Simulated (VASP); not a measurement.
Here is a VASP 6.6.1 calculation.

Contents of INCAR:

```
  ALGO = Fast
  DIPOL = 0.5 0.5 0.301
  EDIFF = 1E-6
  ENCUT = 520
  GGA = PE
  IDIPOL = 3
  ISIF = 2
  ISMEAR = 0
  LASPH = True
  LCHARG = False
  LDIPOL = True
  LREAL = False
  LWAVE = False
  NBANDS = 36
  NELM = 80
  PREC = Accurate
  SIGMA = 0.1
```

Contents of KPOINTS:

```
k-points
0
Gamma
  5 5 1
```

Contents of POSCAR:

```
Al6N
1.0
    5.7143028096      0.0000000000      0.0000000000
    0.0000000000      5.7143028096      0.0000000000
    0.0000000000      0.0000000000     22.1750227687
Al N
12 2
Direct
    0.2500000000      0.2500000000      0.1803831293
    0.2500000000      0.7500000000      0.1803831293
    0.7500000000      0.2500000000      0.1803831293
    0.7500000000      0.7500000000      0.1803831293
    0.0000000000      0.0000000000      0.2744094920
    0.0000000000      0.5000000000      0.2744094920
    0.5000000000      0.0000000000      0.2744094920
    0.5000000000      0.5000000000      0.2744094920
    0.2500000000      0.2500000000      0.3686590473
    0.2500000000      0.7500000000      0.3686590473
    0.7500000000      0.2500000000      0.3686590473
    0.7500000000      0.7500000000      0.3686590473
    0.4125002618      0.5000000000      0.4624582746
    0.5874997382      0.5000000000      0.4624582746
```

Potentials or basis: VASP PAW PBE potentials, release 64 (Al, N).

The run is started by

```sh
$ cat potpaw_PBE.64/Al/POTCAR potpaw_PBE.64/N/POTCAR > POTCAR
$ mpirun -np 1 vasp_std > vasp.out
```

Q: Predict the band gap on the k mesh.

A: Zero (bands 23 and 24 overlap by 0.53 eV).

Q: Estimate the largest force.

A: 28.336 eV/Å.

Forces on the atoms (eV/Å):
```
Al   -0.022  -0.046   0.019
Al   -0.022   0.046   0.019
Al    0.022  -0.046   0.019
Al    0.022   0.046   0.019
Al    0.000   0.000   0.025
Al    0.000   0.000  -0.063
Al    0.000   0.000  -0.096
Al    0.000   0.000   0.103
Al   -0.393  -0.481  -0.570
Al   -0.393   0.481  -0.570
Al    0.393  -0.481  -0.570
Al    0.393   0.481  -0.570
N   -28.314   0.000   1.118
N    28.314   0.000   1.118
```

Caveat: the standard files for N, O and F lose accuracy on very short bonds.

Cost: the PBE single point behind this (14 atoms in its input) took 9.2 min (wall time) on one MPI rank of virtual AMD Turin. The host was shared with other jobs, which can slow a run.
